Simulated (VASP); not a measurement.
# Rh (Fm-3m) in VASP: single point with PBE+D3(BJ)

Aim: the single point of Rh with PBE+D3(BJ).

Everything below comes from runs of VASP 6.6.1. Logs are shortened: lines on timing, memory, paths and dates and some standing lists are left out, and cuts for length are marked.

## Step 1: The cell of the first run

The structure is cubic, space group Fm-3m (No. 225). The conventional cell has a = 3.794 Å, b = 3.794 Å, c = 3.794 Å, α = 90.00°, β = 90.00°, γ = 90.00°. Within 3.5 Å of Rh (site symmetry m-3m) lie 12 Rh at 2.68 Å.

## Step 2: Single point, PBE+D3(BJ)

The input, INCAR:

```
ALGO = Normal
EDIFF = 1E-6
ENCUT = 500
GGA = PE
GGA_COMPAT = False
ISIF = 2
ISMEAR = 0
IVDW = 12
LASPH = True
LCHARG = False
LREAL = False
LWAVE = False
NBANDS = 14
NELM = 120
PREC = Accurate
SIGMA = 0.1
```

The input, KPOINTS:

```
k-points
0
Gamma
  18 18 18
```

The input, POSCAR:

```
Rh
1.0
    0.0000000000      1.8967778314      1.8967778314
    1.8967778314      0.0000000000      1.8967778314
    1.8967778314      1.8967778314      0.0000000000
Rh
1
Direct
    0.0000000000      0.0000000000      0.0000000000
```

Potentials or basis: VASP PAW PBE potentials, release 64 (Rh_pv).

Started as:

```console
> cat potpaw_PBE.64/Rh_pv/POTCAR > POTCAR
> mpirun -np 1 vasp_std > vasp.out
```

OUTCAR:

```text
EDIFF = 1E-6
   ENCUT = 500
   GGA = PE
   ISIF = 2
   ISMEAR = 0
   IVDW = 12
   LASPH = True
   LREAL = False
   NELM = 120
   PREC = Accurate
 IVDW          = 12

 ion  position               nearest neighbor table
   1  0.000  0.000  0.000-

  LATTYP: Found a face centered cubic cell.
 ALAT       =     3.7935556628

  Lattice vectors:

 A1 = (   0.0000000000,   1.8967778314,   1.8967778314)
 A2 = (   1.8967778314,   0.0000000000,   1.8967778314)
 A3 = (   1.8967778314,   1.8967778314,   0.0000000000)

Analysis of symmetry for initial positions (statically):
=====================================================================
 Subroutine PRICEL returns:
 Original cell was already a primitive cell.

 Routine SETGRP: Setting up the symmetry group for a
 face centered cubic supercell.

 Subroutine GETGRP returns: Found 48 space group operations
 (whereof 48 operations were pure point group operations)
 out of a pool of 48 trial point group operations.

The static configuration has the point symmetry O_h .

Analysis of symmetry for dynamics (positions and initial velocities):
=====================================================================
 Subroutine PRICEL returns:
 Original cell was already a primitive cell.

 Routine SETGRP: Setting up the symmetry group for a
 face centered cubic supercell.

 Subroutine GETGRP returns: Found 48 space group operations
 (whereof 48 operations were pure point group operations)
 out of a pool of 48 trial point group operations.

The dynamic configuration has the point symmetry O_h .

 Subroutine INISYM returns: Found 48 space group operations
 (whereof 48 operations are pure point group operations),
 and found     1 'primitive' translations

----------------------------------------------------------------------------------------

                                     Primitive cell

  volume of cell :      13.6483

  direct lattice vectors                    reciprocal lattice vectors
     0.000000000  1.896777831  1.896777831    -0.263604937  0.263604937  0.263604937
     1.896777831  0.000000000  1.896777831     0.263604937 -0.263604937  0.263604937
     1.896777831  1.896777831  0.000000000     0.263604937  0.263604937 -0.263604937

  length of vectors
     2.682448934  2.682448934  2.682448934     0.456577143  0.456577143  0.456577143

  position of ions in fractional coordinates (direct lattice)
     0.000000000  0.000000000  0.000000000

  ion indices of the primitive-cell ions
   primitive index   ion index
                 1           1

----------------------------------------------------------------------------------------

 KPOINTS: k-points

Automatic generation of k-mesh.
 Grid dimensions read from file:
 generate k-points for:   18   18   18

 Generating k-lattice:

  Cartesian coordinates                     Fractional coordinates (reciprocal lattice)
    -0.014644719  0.014644719  0.014644719     0.055555556  0.000000000  0.000000000
     0.014644719 -0.014644719  0.014644719     0.000000000  0.055555556  0.000000000
     0.014644719  0.014644719 -0.014644719     0.000000000  0.000000000  0.055555556

  Length of vectors
     0.025365397  0.025365397  0.025365397

  Shift w.r.t. Gamma in fractional coordinates (k-lattice)
     0.000000000  0.000000000  0.000000000

 Subroutine IBZKPT returns following result:
 ===========================================

 Found    195 irreducible k-points:

 Following reciprocal coordinates:
            Coordinates               Weight
  0.000000  0.000000  0.000000      1.000000
  0.055556  0.000000  0.000000      8.000000
  0.111111  0.000000  0.000000      8.000000
  0.166667  0.000000  0.000000      8.000000
  0.222222  0.000000  0.000000      8.000000
  0.277778  0.000000  0.000000      8.000000
[... 16 lines left out ...]
 -0.277778  0.055556  0.000000     24.000000
 -0.222222  0.055556  0.000000     24.000000
 [... further k-points ...]
   k-points           NKPTS =    195   k-points in BZ     NKDIM =    195   number of bands    NBANDS=     14
   number of dos      NEDOS =    301   number of ions     NIONS =      1
   total plane-waves  NPLWV =   8000
   dimension x,y,z NGX =    20 NGY =   20 NGZ =   20
   dimension x,y,z NGXF=    40 NGYF=   40 NGZF=   40
   ions per type =               1
   NGX,Y,Z   is equivalent  to a cutoff of  12.40, 12.40, 12.40 a.u.
   NGXF,Y,Z  is equivalent  to a cutoff of  24.79, 24.79, 24.79 a.u.
 SYSTEM =  unknown system
   PREC   = accura    normal or accurate (medium, high low for compatibility)
   ISTART =      0    job   : 0-new  1-cont  2-samecut
   ICHARG =      2    charge: 1-file 2-atom 10-const
   ISPIN  =      1    spin polarized calculation?
   LNONCOLLINEAR =      F non collinear calculations
   LSORBIT =      F    spin-orbit coupling
   LASPH  =      T    aspherical Exc in radial PAW
   ENCUT  =  500.0 eV  36.75 Ry    6.06 a.u.   4.89  4.89  4.89*2*pi/ulx,y,z
   NELM   =    120;   NELMIN=  2; NELMDL= -5     # of ELM steps
   EDIFF  = 0.1E-05   stopping-criterion for ELM
   LREAL  =      F    real-space projection
   EDIFFG = 0.1E-04   stopping-criterion for IOM
   NSW    =      0    number of steps for IOM
   IBRION =     -1    ionic relax: 0-MD 1-quasi-New 2-CG
   NFREE  =      0    steps in history (QN), initial steepest desc. (CG)
   ISIF   =      2    stress and relaxation
   ISYM   =      2    0-nonsym 1-usesym 2-fastsym
   POTIM  = 0.5000    time-step for ionic-motion
   TEBEG  =    0.0;   TEEND  =   0.0 temperature during run
   PSTRESS=    0.0 pullay stress
   NELECT =      15.0000    total number of electrons
   NUPDOWN=      -1.0000    fix difference up-down
   EMIN   =  10.00;   EMAX   =-10.00  energy-range for DOS
   EFERMI =   0.00;   METHOD = LEGACY
   ISMEAR =     0;   SIGMA  =   0.10  broadening in eV -4-tet -1-fermi 0-gaus
   EFERMI_NEDOS =   21; number of points for ismear=-14 and -15
   IALGO  =     38    algorithm
   IMIX   =      4    mixing-type and parameters
     AMIX     =   0.40;   BMIX     =  1.00
     AMIX_MAG =   1.60;   BMIX_MAG =  1.00
  volume/ion in A,a.u.               =      13.65        92.10
  Fermi-wavevector in a.u.,A,eV,Ry     =   1.689450  3.192598 38.834330  2.854243
  Thomas-Fermi vector in A             =   2.771575
   LORBIT       =      0    0 simple, 1 ext, 2 COOP (PROOUT), +10 PAW based schemes
   GGA     = PE    functional components
   LHFCALC =     F    Hartree Fock is set to
   AEXX    =    0.0000 exact exchange contribution
   IVDW    =    12    specifies the selected vdW correction
   LEPSILON=     F    determine dielectric tensor
   LRPA    =     F    only Hartree local field effects (RPA)
 non-spin polarized calculation
 Gauss-broadening in eV      SIGMA  =   0.10
  energy-cutoff  :      500.00
  volume of cell :       13.65
 maximum number of plane-waves:       356
   NGX =  9   NGY =  9   NGZ =  9

 number of electron      15.0000007 magnetization

 Free energy of the ion-electron system (eV)
  ---------------------------------------------------
  ext. energy  EPLUGINS =         0.00000000
  ---------------------------------------------------
  free energy    TOTEN  =        -7.25178396 eV

  energy without entropy =       -7.24497673  energy(sigma->0) =       -7.24838034

 E-fermi :  12.0425     XC(G=0): -14.0800

 val. band max:       12.0416211112   @ k =   0.5000   0.3889   0.0556
 cond. band min:      12.0503513131   @ k =  -0.4444   0.3333   0.1667
 fundamental gap:      0.0087302019
 Fermi energy:        12.0424639299

 k-point     1 :       0.0000    0.0000    0.0000
  band No.  band energies     occupation
      1     -34.3593      2.00000
      2     -34.3593      2.00000
      3     -34.3593      2.00000
      4       4.0258      2.00000
      5       8.9229      2.00000
      6       8.9229      2.00000
      7       8.9229      2.00000
      8      11.0321      2.00000
      9      11.0321      2.00000
     10      28.0304      0.00000
     11      32.5367      0.00000
     12      33.5326      0.00000
     13      33.5326      0.00000
     14      33.5326      0.00000

 k-point     2 :       0.0556    0.0000    0.0000
  band No.  band energies     occupation
      1     -34.3828      2.00000
      2     -34.3625      2.00000
      3     -34.3625      2.00000
      4       4.1515      2.00000
      5       8.8666      2.00000
      6       8.9723      2.00000
      7       8.9723      2.00000
      8      11.0041      2.00000
      9      11.0041      2.00000
     10      28.2141      0.00000
     11      32.5343      0.00000
     12      32.8313      0.00000
     13      33.7169      0.00000
     14      33.7169      0.00000

 k-point     3 :       0.1111    0.0000    0.0000
  band No.  band energies     occupation
      1     -34.4500      2.00000
      2     -34.3716      2.00000
      3     -34.3716      2.00000
      4       4.5117      2.00000
      5       8.7261      2.00000
      6       9.1014      2.00000
      7       9.1014      2.00000
      8      10.9438      2.00000
      9      10.9438      2.00000
     10      28.7060      0.00000
     11      31.3693      0.00000
     12      32.5382      0.00000
     13      34.2521      0.00000
     14      34.2521      0.00000
[... 324 lines left out ...]
 k-point    23 :      -0.2778    0.0556    0.0000
  band No.  band energies     occupation
      1     -34.8473      2.00000
      2     -34.4518      2.00000
      3     -34.4190      2.00000
      4       6.1134      2.00000
      5       9.0645      2.00000
      6       9.2644      2.00000
      7       9.2827      2.00000
      8      11.2134      2.00000
      9      11.9834      1.59652
     10      25.8087      0.00000
     11      29.3210      0.00000
     12      32.5369      0.00000
     13      34.7869      0.00000
     14      37.2211      0.00000

 k-point    24 :      -0.2222    0.0556    0.0000
  band No.  band energies     occupation
      1     -34.7220      2.00000
      2     -34.4332      2.00000
      3     -34.4006      2.00000
      4       5.8625      2.00000
      5       8.5818      2.00000
      6       9.3179      2.00000
      7       9.3704      2.00000
      8      10.8368      2.00000
      9      11.5270      2.00000
     10      27.5588      0.00000
     11      29.7698      0.00000
     12      32.5371      0.00000
     13      35.0372      0.00000
     14      36.8775      0.00000

 [... further k-points ...]

------------------------ aborting loop because EDIFF is reached ----------------------------------------

 Edisp (eV)   -0.65228

 E8    (eV) :    -0.2928

  FORCE on cell =-STRESS in cart. coord.  units (eV):
  Direction    XX          YY          ZZ          XY          YZ          ZX
  --------------------------------------------------------------------------------------
  -------------------------------------------------------------------------------------
  Total       0.00410     0.00410     0.00410    -0.00000     0.00000     0.00000
  in kB       0.48076     0.48076     0.48076    -0.00000     0.00000     0.00000
  external pressure =        0.48 kB  Pullay stress =        0.00 kB

 VOLUME and BASIS-vectors are now :
 -----------------------------------------------------------------------------
  energy-cutoff  :      500.00
  volume of cell :       13.65
      direct lattice vectors                 reciprocal lattice vectors
     0.000000000  1.896777831  1.896777831    -0.263604937  0.263604937  0.263604937
     1.896777831  0.000000000  1.896777831     0.263604937 -0.263604937  0.263604937
     1.896777831  1.896777831  0.000000000     0.263604937  0.263604937 -0.263604937

 POSITION                                       TOTAL-FORCE (eV/Angst)
 -----------------------------------------------------------------------------------
      0.00000      0.00000      0.00000        -0.000000      0.000000      0.000000
 -----------------------------------------------------------------------------------
    total drift:                                0.000000     -0.000000      0.000000

  FREE ENERGIE OF THE ION-ELECTRON SYSTEM (eV)
  ---------------------------------------------------
  free  energy   TOTEN  =        -7.9040605702 eV

  energy  without entropy=       -7.8972533418  energy(sigma->0) =       -7.90065696
```

Run time: 24 s. Hardware: 1 thread of Intel Xeon (Emerald Rapids), shared host; peak memory 0.16 GiB.

What came out:

```yaml
Free_energy: -7.9041 eV
Pressure: 0.0 GPa
Band_gap_on_the_k_mesh: zero (an odd number of electrons rules out a gap without spin polarisation)
Dispersion_energy_per_atom: -0.652 eV
```
